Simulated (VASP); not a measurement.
A run of VASP 6.6.1 is set up as follows.

INCAR

```
SYSTEM = SiC
  PREC = Accurate
  ENCUT = 600
  EDIFF = 1E-7
  ISMEAR = 0
  SIGMA = 0.02
  LREAL = .FALSE.
  LASPH = .TRUE.
  NELM = 120
  ALGO = Normal
  ISIF = 3
  LWAVE = .FALSE.
  LCHARG = .FALSE.
  GGA = PE
  IBRION = 2
  NSW = 70
  EDIFFG = -0.004
  PSTRESS = 750.0
  GGA_COMPAT = .FALSE.
  NELMIN = 4
```

KPOINTS

```
Automatic mesh
0
G
  16 16 16
  0 0 0
```

The input POSCAR:

```
SiC
1.0
    0.0000000000      1.9678394968      1.9678394968
    1.9678394968      0.0000000000      1.9678394968
    1.9678394968      1.9678394968      0.0000000000
Si C
1 1
Direct
    0.0000000000      0.0000000000      0.0000000000
    0.2500000000      0.2500000000      0.2500000000
```

Potentials or basis: VASP PAW PBE potentials, release 64 (Si, C).

Run with:

```console
$ cat potpaw_PBE.64/Si/POTCAR potpaw_PBE.64/C/POTCAR > POTCAR
$ mpirun -np 1 vasp_std > vasp.out
```

What does it give for the relaxed cell?

a = 2.870 Å, b = 2.870 Å, c = 2.870 Å, α = 60.00°, β = 60.00°, γ = 60.00°.

What does it give for the band gap on the k mesh?

1.13 eV (least direct gap 4.72 eV).

Step by step:
```tsv
step	energy change (eV)	largest force (eV/Å)	pressure (GPa)	volume (Å³)
1	0.0000	0.0000	124.80	15.24
2	-1.7380	0.0000	-0.88	21.08
3	-0.9647	0.0000	71.22	16.85
4	-0.9063	0.0000	74.75	16.72
5	-0.8920	0.0000	75.60	16.69
6	-0.8924	0.0000	75.58	16.69
7	-0.8936	0.0000	75.51	16.69
8	-0.8936	0.0000	75.51	16.69
9	-0.8936	0.0000	75.51	16.69
10	-0.8937	0.0000	75.50	16.69
11	-0.8938	0.0000	75.50	16.69
12	-0.8941	0.0000	75.48	16.69
13	-0.8945	0.0000	75.45	16.69
14	-0.8955	0.0000	75.39	16.70
15	-0.8974	0.0000	75.28	16.70
16	-0.9013	0.0000	75.05	16.71
```

Caveat: the cell is relaxed towards a set pressure, so the run minimises the enthalpy, not the energy. PBE usually gives volumes a little too large and moduli too small.

Cost: the PBE cell relaxation behind this (2 atoms in its input) took 68 s on one MPI rank of Intel Xeon 8481C. The host was shared with other jobs, which can slow a run.
